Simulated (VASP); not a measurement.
A run of VASP 6.6.1 is set up as follows.

The input INCAR:

```
  PREC = Accurate
  ENCUT = 520
  EDIFF = 1E-7
  ISMEAR = 0
  SIGMA = 0.15
  LREAL = False
  LASPH = True
  NELM = 100
  ALGO = Normal
  ISIF = 2
  LWAVE = False
  LCHARG = False
  GGA = PE
  NBANDS = 27
  ISYM = 0
  KPAR = 4
```

File KPOINTS:

```
Automatic mesh
0
Gamma
  12 12 14
```

The input POSCAR:

```
Si2Ni
1.0
    0.0000000000     -2.7234129054     -2.7234129054
   -2.7234129054      0.0000000000     -2.7234129054
    2.7234129054      2.7234129054     -5.4468258107
Si Ni
4 2
Direct
    0.1250000000      0.1250000000      0.6250000000
    0.6250000000      0.6250000000      0.1250000000
    0.3750000000      0.3750000000      0.8750000000
    0.8750000000      0.8750000000      0.3750000000
    0.5000000000      0.5000000000      0.5000000000
    1.0000000000      0.0000000000      0.0000000000
```

Potentials or basis: VASP PAW PBE potentials, release 64 (Si, Ni).

The run is started by

```sh
$ cat potpaw_PBE.64/Si/POTCAR potpaw_PBE.64/Ni/POTCAR > POTCAR
$ mpirun -np 4 vasp_std > vasp.out
```

Task: What does it give for the pressure?

Result: -0.1 GPa.

Task: Estimate the band gap on the k mesh.

Result: Zero (bands 18 and 19 overlap by 2.14 eV).

Spin polarisation is off, so any magnetic state and its effect on volume and gap are missing.

Timing: the PBE single point behind this (6 atoms in its input) needed 8.6 min on 4 MPI ranks of Intel Xeon Platinum 8559C (Emerald Rapids). The host was shared with other jobs, which can slow a run.
